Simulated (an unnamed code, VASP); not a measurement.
Two plane-wave programs on Si16B

File INCAR:

```
SYSTEM = Si16B
  PREC = Accurate
  ENCUT = 520
  EDIFF = 1E-7
  ISMEAR = -1
  SIGMA = 0.05
  LREAL = Auto
  LASPH = .True.
  NELM = 150
  ALGO = Normal
  ISIF = 2
  LWAVE = .False.
  LCHARG = .False.
  ISPIN = 2
  MAGMOM = 0 0 0 0 0 0 0 0 0 0 0 0 0 0 0 0 1
  LORBIT = 11
  GGA = PE
  IBRION = 2
  NSW = 45
  EDIFFG = -0.08
  KPAR = 2
```

File KPOINTS:

```
Automatic mesh
0
Gamma
  2 2 2
  0 0 0
```

POSCAR

```
Si16B
1.0
    0.0000000000      5.4300000000      5.4300000000
    5.4300000000      0.0000000000      5.4300000000
    5.4300000000      5.4300000000      0.0000000000
Si B
16 1
Direct
    0.0000000000      0.0000000000      0.0000000000
    0.1250000000      0.1250000000      0.1250000000
    0.0000000000      0.0000000000      0.5000000000
    0.1250000000      0.1250000000      0.6250000000
    0.0000000000      0.5000000000      0.0000000000
    0.1250000000      0.6250000000      0.1250000000
    0.0000000000      0.5000000000      0.5000000000
    0.1250000000      0.6250000000      0.6250000000
    0.5000000000      0.0000000000      0.0000000000
    0.6250000000      0.1250000000      0.1250000000
    0.5000000000      0.0000000000      0.5000000000
    0.6250000000      0.1250000000      0.6250000000
    0.5000000000      0.5000000000      0.0000000000
    0.6250000000      0.6250000000      0.1250000000
    0.5000000000      0.5000000000      0.5000000000
    0.6250000000      0.6250000000      0.6250000000
    0.8784691000      0.8710133000      0.3804620000
```

Input for the unnamed code:

```yaml
crystal:
  lattice:
    - [0.0, 5.43, 5.43]
    - [5.43, 0.0, 5.43]
    - [5.43, 5.43, 0.0]
  atoms:
    - { symbol: Si, position: [0.0, 0.0, 0.0] }
    - { symbol: Si, position: [0.125, 0.125, 0.125] }
    - { symbol: Si, position: [0.0, 0.0, 0.5] }
    - { symbol: Si, position: [0.125, 0.125, 0.625] }
    - { symbol: Si, position: [0.0, 0.5, 0.0] }
    - { symbol: Si, position: [0.125, 0.625, 0.125] }
    - { symbol: Si, position: [0.0, 0.5, 0.5] }
    - { symbol: Si, position: [0.125, 0.625, 0.625] }
    - { symbol: Si, position: [0.5, 0.0, 0.0] }
    - { symbol: Si, position: [0.625, 0.125, 0.125] }
    - { symbol: Si, position: [0.5, 0.0, 0.5] }
    - { symbol: Si, position: [0.625, 0.125, 0.625] }
    - { symbol: Si, position: [0.5, 0.5, 0.0] }
    - { symbol: Si, position: [0.625, 0.625, 0.125] }
    - { symbol: Si, position: [0.5, 0.5, 0.5] }
    - { symbol: Si, position: [0.625, 0.625, 0.625] }
    - { symbol: B, position: [0.8784691, 0.8710133, 0.380462], spin: 1.0 }
magnetization:
  spin_polarized: true
basis:
  ecutwfc: 420.0
kpoints:
  mp_grid: { grid: [2, 2, 2] }
hamiltonian:
  xc: pbe
  pseudopotentials: { kind: paw, paw: { folder: soft_1 } }
scf:
  occupations: { method: fermi_dirac, width: 0.05 }
  lower_state_search: "off"
relax:
  f_tol: 0.08
  max_steps: 25
  adjacent_minimum: "off"
```

Alike in both runs: task relaxation of the atoms; functional PBE; k mesh 2 × 2 × 2; occupations fermi-dirac, width 0.05 eV; collinear spin.

|  | VASP | unnamed code |
| --- | --- | --- |
| version | VASP 6.6.1 | unnamed code |
| potentials or method | VASP PAW PBE potentials, release 64 (Si, B) | scalar-relativistic, plane waves, PAW |
| plane-wave cutoff (eV) | 520 | 420 |
| valence electrons in the cell | 67 | 67 |

```csv
,VASP,unnamed code,unnamed code less VASP
net moment per atom (μB),0.00,0.00,0.000
```

The unnamed code's warnings: filled band counts differ across k points, seeded moment not kept.

The k mesh is coarse, so the values compare programs but aren't converged.

Time and hardware:

- unnamed code: 159 s of wall time on 1 thread of an Arm Neoverse V2, started by `dft run input.yaml --threads 1 --pin off --max-ram 3072MiB --backend cpu --events-out ev --progress --plain --runs-dir out`.

Each run was timed once on a host shared with other jobs, which can slow it. The unnamed code's time covers its whole relaxation, of 13 steps. The unnamed code was a development build. These times show the scale of the cost.
